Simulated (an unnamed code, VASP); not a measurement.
Two plane-wave programs on SnW

```xyz
4
Lattice="0.0000 3.3800 3.3800 3.3800 0.0000 3.3800 3.3800 3.3800 0.0000" Properties=species:S:1:pos:R:3 pbc="T T T"
Sn    3.3800    3.3800    3.3800
Sn    5.0701    5.0701    5.0701
W     0.0000    0.0000    0.0000
W     1.6900    1.6900    1.6900
```

Alike in both runs: functional PBE; k mesh 4 × 4 × 4; occupations gaussian, width 0.1 eV; no spin polarisation.

The unnamed code relaxed the structure, and its values are those at the end. VASP's run is a single point on that final structure, the one shown.

```csv
,VASP,unnamed code
version,VASP 6.6.1,unnamed code
potentials or method,"VASP PAW PBE potentials, release 64 (Sn_d, W_sv)","scalar-relativistic, plane waves, PAW"
plane-wave cutoff (eV),520,420
valence electrons in the cell,56,56
```

```csv
,VASP,unnamed code,unnamed code less VASP
gap on the k mesh at the Fermi level (eV),0.58,0.57,-0.001
least direct gap on the mesh (eV),0.80,0.80,-0.001
pressure (GPa),-0.3,-0.3,-0.04
```

Spin-orbit coupling is off throughout.
